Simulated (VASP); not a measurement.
A run of VASP 6.6.1 is set up as follows.

The input INCAR:

```
PREC = Accurate
ENCUT = 520
EDIFF = 1E-6
ISMEAR = 0
SIGMA = 0.1
LREAL = F
LASPH = T
NELM = 80
ALGO = Fast
ISIF = 2
LWAVE = F
LCHARG = T
GGA = PE
LELF = T
LVHAR = T
NBANDS = 38
```

The input KPOINTS:

```
Automatic mesh
0
Gamma
  6 6 6
```

Contents of POSCAR:

```
TaMo2Au2
1.0
   -1.9078356851      1.9078356851      6.4227535783
    1.9078356851     -1.9078356851      6.4227535783
    1.9078356851      1.9078356851     -6.4227535783
Ta Mo Au
1 2 2
Direct
    0.0000000000      0.0000000000      0.0000000000
    0.5872665296      0.5872665296      0.0000000000
    0.4127334704      0.4127334704      0.0000000000
    0.7500000000      0.2500000000      0.5000000000
    0.2500000000      0.7500000000      0.5000000000
```

Potentials or basis: VASP PAW PBE potentials, release 64 (Ta_pv, Mo_sv, Au).

Launch:

```bash
$ cat potpaw_PBE.64/Ta_pv/POTCAR potpaw_PBE.64/Mo_sv/POTCAR potpaw_PBE.64/Au/POTCAR > POTCAR
$ mpirun -np 1 vasp_std > vasp.out
```

Question: Estimate the largest force.

Answer: 0.183 eV/Å.

Question: Predict the pressure.

Answer: 0.2 GPa.

Forces in eV/Å, atoms in the order of the input:
```
Ta   0.000  0.000  0.000
Mo   0.000  0.000  0.183
Mo   0.000  0.000 -0.183
Au   0.000  0.000  0.000
Au   0.000  0.000  0.000
```

The PBE single point behind this (5 atoms in its input) needed 4.9 min on one MPI rank of Intel Xeon Platinum 8559C (Emerald Rapids). The host was shared with other jobs, which can slow a run.
